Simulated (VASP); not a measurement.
# CuO (P-6m2) in VASP: further runs, part 3 of 3

VASP 6.6.1.

**4. Single point, PBE+U, collinear spin, ferromagnetic start**

INCAR

```
SYSTEM = CuO
ALGO = Normal ; EDIFF = 1E-6
ENCUT = 820 ; GGA = PE
GGA_COMPAT = .False. ; ISIF = 2
ISMEAR = 0 ; ISPIN = 2
LASPH = .True. ; LCHARG = .False.
LDAU = .True. ; LDAUJ = 0 0
LDAUL = 2 -1 ; LDAUPRINT = 1
LDAUTYPE = 2 ; LDAUU = 6 0
LMAXMIX = 4 ; LORBIT = 11
LREAL = .False. ; LWAVE = .False.
MAGMOM = 0.45 0.66 ; NBANDS = 24
NELM = 200 ; PREC = Accurate
SIGMA = 0.05
```

KPOINTS

```
k-points
0
Gamma
  8 8 7
  0 0 0
```

POSCAR

```
CuO
1.0
    2.8363251100      0.0000000000      0.0000000000
   -1.4181625500      2.4563296000      0.0000000000
    0.0000000000      0.0000000000      2.7681127800
Cu O
1 1
Direct
    0.0000000000      0.0000000000      0.0000000000
    0.6666666667      0.3333333333      0.5000000000
```

Potentials or basis: VASP PAW PBE potentials, release 64 (Cu_sv_GW, O).

The run is started by

```console
> cat potpaw_PBE.64/Cu_sv_GW/POTCAR potpaw_PBE.64/O/POTCAR > POTCAR
> mpirun -np 1 vasp_std > vasp.out
```

OUTCAR:

```text
SYSTEM = CuO
   EDIFF = 1E-6
   ENCUT = 820
   GGA = PE
   ISIF = 2
   ISMEAR = 0
   ISPIN = 2
   LASPH = .True.
   LORBIT = 11
   LREAL = .False.
   NELM = 200
   PREC = Accurate

 ion  position               nearest neighbor table
   1  0.000  0.000  0.000-   2 2.14   2 2.14   2 2.14   2 2.14   2 2.14   2 2.14
   2  0.667  0.333  0.500-   1 2.14   1 2.14   1 2.14   1 2.14   1 2.14   1 2.14

  LATTYP: Found a hexagonal cell.
 ALAT       =     2.8363251100
 C/A-ratio  =     0.9759504544

  Lattice vectors:

 A1 = (   2.8363251100,   0.0000000000,   0.0000000000)
 A2 = (  -1.4181625500,   2.4563296000,   0.0000000000)
 A3 = (   0.0000000000,   0.0000000000,   2.7681127800)

Analysis of symmetry for initial positions (statically):
=====================================================================
 Subroutine PRICEL returns:
 Original cell was already a primitive cell.

 Routine SETGRP: Setting up the symmetry group for a
 hexagonal supercell.

 Subroutine GETGRP returns: Found 12 space group operations
 (whereof 12 operations were pure point group operations)
 out of a pool of 24 trial point group operations.

The static configuration has the point symmetry D_3h.

Analysis of symmetry for dynamics (positions and initial velocities):
=====================================================================
 Subroutine PRICEL returns:
 Original cell was already a primitive cell.

 Routine SETGRP: Setting up the symmetry group for a
 hexagonal supercell.

 Subroutine GETGRP returns: Found 12 space group operations
 (whereof 12 operations were pure point group operations)
 out of a pool of 24 trial point group operations.

[... 186 lines left out ...]
  o =  0.9477  v =  0.9592 -0.0000 -0.0000  0.0000 -0.2829  0.0000  0.0000  0.0000  0.0000  0.0000      0.0000  0.0000  0.0000  0.0000  0.0000  0.0000  0.0000  0.0000  0.0000  0.0000
  o =  0.9689  v = -0.0000 -0.6081  0.0000  0.7938  0.0000  0.0000  0.0000  0.0000  0.0000  0.0000      0.0000  0.0000  0.0000  0.0000  0.0000  0.0000  0.0000  0.0000  0.0000  0.0000
  o =  0.9689  v = -0.0000  0.7938 -0.0000  0.6081 -0.0000  0.0000  0.0000  0.0000  0.0000  0.0000      0.0000  0.0000  0.0000  0.0000  0.0000  0.0000  0.0000  0.0000  0.0000  0.0000

 number of electron      25.0000004 magnetization       1.0000135

 Free energy of the ion-electron system (eV)
  ---------------------------------------------------
  ext. energy  EPLUGINS =         0.00000000
  ---------------------------------------------------
  free energy    TOTEN  =        -6.64547039 eV

  energy without entropy =       -6.64472238  energy(sigma->0) =       -6.64509639

 E-fermi :   5.2877     XC(G=0): -12.6603

 val. band max:        5.2868343512   @ k =   0.1250   0.1250   0.0000
 cond. band min:       5.3342808609   @ k =   0.1250   0.1250   0.1429
 fundamental gap:      0.0474465097
 Fermi energy:         5.2876816059

 spin component 1

 k-point     1 :       0.0000    0.0000    0.0000
  band No.  band energies     occupation
      1    -105.5658      1.00000
      2     -63.1869      1.00000
      3     -62.8586      1.00000
      4     -62.8586      1.00000
      5     -13.9160      1.00000
      6       0.8274      1.00000
[... 1289 lines left out ...]
     23      39.5659      0.00000
     24      41.3108      0.00000

 [... further k-points ...]
[... 5 lines left out ...]
  --------------------------------------------------------------------------------------
  -------------------------------------------------------------------------------------
  Total        0.3010713      0.3010713     -0.9597437      0.0000000      0.0000000      0.0000000
  in kB       25.0122959     25.0122960    -79.7332403      0.0000001      0.0000000      0.0000000
  external PRESSURE =      -9.9028828 kB  Pullay stress =       0.0000000 kB

 VOLUME and BASIS-vectors are now :
 -----------------------------------------------------------------------------
  energy-cutoff  :      820.00
  volume of cell :       19.29
      direct lattice vectors                 reciprocal lattice vectors
     2.836325110  0.000000000  0.000000000     0.352568892  0.203555744  0.000000000
    -1.418162550  2.456329600  0.000000000     0.000000000  0.407111489  0.000000000
     0.000000000  0.000000000  2.768112780     0.000000000  0.000000000  0.361256957

 POSITION                                       TOTAL-FORCE (eV/Angst)
 -----------------------------------------------------------------------------------
      0.00000      0.00000      0.00000        -0.000000      0.000000      0.000000
      1.41816      0.81878      1.38406         0.000000      0.000000      0.000000
 -----------------------------------------------------------------------------------
    total drift:                               -0.000000      0.000000      0.000000

  FREE ENERGIE OF THE ION-ELECTRON SYSTEM (eV)
  ---------------------------------------------------
  free  energy   TOTEN  =        -6.6454703905 eV

  energy  without entropy=       -6.6447223795  energy(sigma->0) =       -6.64509639

 total charge

# of ion       s       p       d       f       tot
--------------------------------------------------
    1        2.180   6.287   9.005   0.008  17.479
    2        1.579   3.320   0.000   0.000   4.898
--------------------------------------------------
tot          3.759   9.606   9.005   0.008  22.378

 magnetization (x)

# of ion       s       p       d       f       tot
--------------------------------------------------
    1       -0.008  -0.005   0.527   0.001   0.515
    2        0.006   0.458   0.000   0.000   0.464
--------------------------------------------------
tot         -0.002   0.452   0.527   0.001   0.978
```

It took 38 s on 1 thread of Intel Xeon 6975P-C (Granite Rapids), shared host; peak memory 0.22 GiB.

What came out:

| Property | Result |
| --- | --- |
| Free energy | -6.6455 eV |
| Pressure | -1.0 GPa |
| Band gap on the k mesh | zero (filled and empty bands overlap) |
| Net moment | 1.00 μB per cell |
| Site moments | Cu +0.52; O +0.46 μB |
| Valence electrons inside the program's atomic spheres | Cu 17.48; O 4.90 |

Eigenvalues of the final occupation matrices:
| site | spin | trace | eigenvalues |
| --- | --- | --- | --- |
| site 1 d | 1 | 4.78 | 0.95 0.95 0.95 0.97 0.97 |
| site 1 d | 2 | 4.25 | 0.73 0.73 0.93 0.93 0.94 |

Caveat: the stress differs along the axes, from -8 to 3 GPa; a cell with one magnetic atom can't hold antiferromagnetic order, which such compounds often take.

**5. Single point, PBE+U, collinear spin, ferromagnetic start**

INCAR

```
PREC = Accurate ; ENCUT = 820
EDIFF = 1E-6 ; ISMEAR = 0
SIGMA = 0.05 ; LREAL = False
LASPH = True ; NELM = 200
ALGO = Normal ; ISIF = 2
LWAVE = False ; LCHARG = False
ISPIN = 2 ; MAGMOM = 0.45 0.66
LORBIT = 11 ; LMAXMIX = 4
LDAU = True ; LDAUTYPE = 2
LDAUL = 2 -1 ; LDAUU = 6 0
LDAUJ = 0 0 ; LDAUPRINT = 1
GGA = PE ; NBANDS = 24
GGA_COMPAT = False
```

KPOINTS

```
regular mesh
0
Gamma
  8 8 7
```

POSCAR is that of step 4.

Potentials or basis: VASP PAW PBE potentials, release 64 (Cu_sv_GW, O).

The run is started by

```console
> cat potpaw_PBE.64/Cu_sv_GW/POTCAR potpaw_PBE.64/O/POTCAR > POTCAR
> mpirun -np 1 vasp_std > vasp.out
```

OUTCAR:

```text
PREC = Accurate
   ENCUT = 820
   EDIFF = 1E-6
   ISMEAR = 0
   LREAL = False
   LASPH = True
   NELM = 200
   ISIF = 2
   ISPIN = 2
   LORBIT = 11
   GGA = PE

 ion  position               nearest neighbor table
   1  0.000  0.000  0.000-   2 2.14   2 2.14   2 2.14   2 2.14   2 2.14   2 2.14
   2  0.667  0.333  0.500-   1 2.14   1 2.14   1 2.14   1 2.14   1 2.14   1 2.14

  LATTYP: Found a hexagonal cell.
 ALAT       =     2.8363251100
 C/A-ratio  =     0.9759504544

  Lattice vectors:
[... 1550 lines left out ...]
  external PRESSURE =      -9.9028828 kB  Pullay stress =       0.0000000 kB

 VOLUME and BASIS-vectors are now :
 -----------------------------------------------------------------------------
  energy-cutoff  :      820.00
  volume of cell :       19.29
      direct lattice vectors                 reciprocal lattice vectors
     2.836325110  0.000000000  0.000000000     0.352568892  0.203555744  0.000000000
    -1.418162550  2.456329600  0.000000000     0.000000000  0.407111489  0.000000000
     0.000000000  0.000000000  2.768112780     0.000000000  0.000000000  0.361256957

 POSITION                                       TOTAL-FORCE (eV/Angst)
 -----------------------------------------------------------------------------------
      0.00000      0.00000      0.00000        -0.000000      0.000000      0.000000
      1.41816      0.81878      1.38406         0.000000      0.000000      0.000000
 -----------------------------------------------------------------------------------
    total drift:                               -0.000000      0.000000      0.000000

  FREE ENERGIE OF THE ION-ELECTRON SYSTEM (eV)
  ---------------------------------------------------
  free  energy   TOTEN  =        -6.6454703905 eV

  energy  without entropy=       -6.6447223795  energy(sigma->0) =       -6.64509639

 total charge

# of ion       s       p       d       f       tot
--------------------------------------------------
    1        2.180   6.287   9.005   0.008  17.479
    2        1.579   3.320   0.000   0.000   4.898
--------------------------------------------------
tot          3.759   9.606   9.005   0.008  22.378

 magnetization (x)

# of ion       s       p       d       f       tot
--------------------------------------------------
    1       -0.008  -0.005   0.527   0.001   0.515
    2        0.006   0.458   0.000   0.000   0.464
--------------------------------------------------
tot         -0.002   0.452   0.527   0.001   0.978
```

stdout:

```text
POSCAR found type information on POSCAR CuO
 POSCAR found :  2 types and       2 ions
 scaLAPACK will be used
 LDA part: xc-table for (Slater+PW92), standard interpolation
 POSCAR, INCAR and KPOINTS ok, starting setup
 FFT: planning ... GRIDC
 FFT: planning ... GRID_SOFT
 FFT: planning ... GRID
 WAVECAR not read
 entering main loop
```

Run time: 79 s. Hardware: 1 thread of Intel Xeon Platinum 8259CL at 2.50GHz (Skylake/Cascade Lake), shared host; peak memory 0.22 GiB.

Results:

```
Free energy                                           : -6.6455 eV
Pressure                                              : -1.0 GPa
Band gap on the k mesh                                : zero (filled and empty bands overlap)
Net moment                                            : 1.00 μB per cell
Site moments                                          : Cu +0.52; O +0.46 μB
Valence electrons inside the program's atomic spheres : Cu 17.48; O 4.90
```

Levels at points of the mesh, in eV from the Fermi level:
Spin up:
| k point | band 10 | band 11 | band 12 | band 13 | band 14 | band 15 | band 16 | band 17 |
| --- | --- | --- | --- | --- | --- | --- | --- | --- |
| (0.00, 0.00, 0.00) | -3.50 | -2.61 | -0.72 | -0.72 | 1.47 | 15.28 | 17.14 | 17.14 |
| (0.50, 0.00, 0.00) | -3.32 | -2.50 | -2.19 | -0.49 | 6.43 | 9.07 | 15.48 | 17.67 |
Spin down:
```
           k point  band 9  band 10  band 11  band 12  band 13  band 14  band 15  band 16
(0.00, 0.00, 0.00)   -1.86    -1.22    -1.22     0.12     0.12     1.69    15.34    17.20
(0.50, 0.00, 0.00)   -2.69    -2.00    -1.49    -1.34     0.99     6.53     9.54    15.56
```

Eigenvalues of the final occupation matrices:
```tsv
site	spin	trace	eigenvalues
site 1 d	1	4.78	0.95 0.95 0.95 0.97 0.97
site 1 d	2	4.25	0.73 0.73 0.93 0.93 0.94
```

Caveat: the stress differs along the axes, from -8 to 3 GPa; a cell with one magnetic atom can't hold antiferromagnetic order, which such compounds often take. The state reached can hang on the start; a lower one may exist.

The gap in the log of VASP goes by the Fermi energy; the results here count the filled bands.